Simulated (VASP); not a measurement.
# MgH2: elastic constants with LDA

The system is MgH2.

```
Mg H
1.0
     4.42839    0.00000    0.00000
     0.00000    4.42839    0.00000
     0.00000    0.00000    2.97329
Mg H
2 4
Direct
  0.00000 0.00000 0.00000
  0.50000 0.50000 0.50000
  0.30433 0.30433 0.00000
  0.19567 0.80433 0.50000
  0.69567 0.69567 0.00000
  0.80433 0.19567 0.50000
```

| Item | Value |
| --- | --- |
| Program | VASP 6.6.1 |
| Task | elastic constants |
| Functional | LDA |
| Potentials or basis | VASP PAW LDA potentials, release 64 (Mg, H) |
| Cutoff | 600 eV |
| k mesh | 6 × 6 × 8 |
| Occupations | gaussian, width 0.01 eV |
| Spin | no spin polarisation |
| Dipole correction | no |
| Ions in elastic constants | relaxed |
| Further INCAR settings | ALGO = Normal; EDIFF = 1e-08; NBANDS = 13; IBRION = 6; POTIM = 0.015; NSW = 1; ISIF = 3 |

* Voigt bulk modulus: 56 GPa
* Highest phonon frequency at Γ: 1515 cm⁻¹

Phonon frequencies in cm⁻¹ (negative: imaginary):
```
              q point                                                               frequencies
(0.000, 0.000, 0.000)  0 0 0 184 234 304 304 495 495 740 920 1027 1027 1157 1256 1256 1359 1515
```

Elastic tensor in Voigt notation (GPa, in the Cartesian axes of the cell as first typed):
```
 72  44  33   0   0   0
 44  72  33   0   0   0
 33  33 140   0   0   0
  0   0   0  38   0   0
  0   0   0   0  38   0
  0   0   0   0   0  56
```

Clamped-ion elastic tensor (GPa):
```
 78  38  32   0   0   0
 38  78  32   0   0   0
 32  32 144   0   0   0
  0   0   0  45   0   0
  0   0   0   0  45   0
  0   0   0   0   0  57
```

On the elastic constants: the cell is under a tension of 0.42 GPa (a pressure of −0.42 GPa), the mean of the first three numbers on OUTCAR's first "in kB" line. By the convention of its IBRION = 6 tables, VASP leaves the pressure out of the nine constants of the upper-left block (C11, C12, …, C33). The slopes of stress against strain, which give the moduli and decide stability, include it. So 0.42 GPa was taken from those nine, and the others, such as C44, are unchanged. That makes C11 72 GPa in place of 73.

Wall time 13 min on 1 thread of Oxide Virtual Turin-like Processor, with other jobs on the host, peak memory 0.33 GiB.
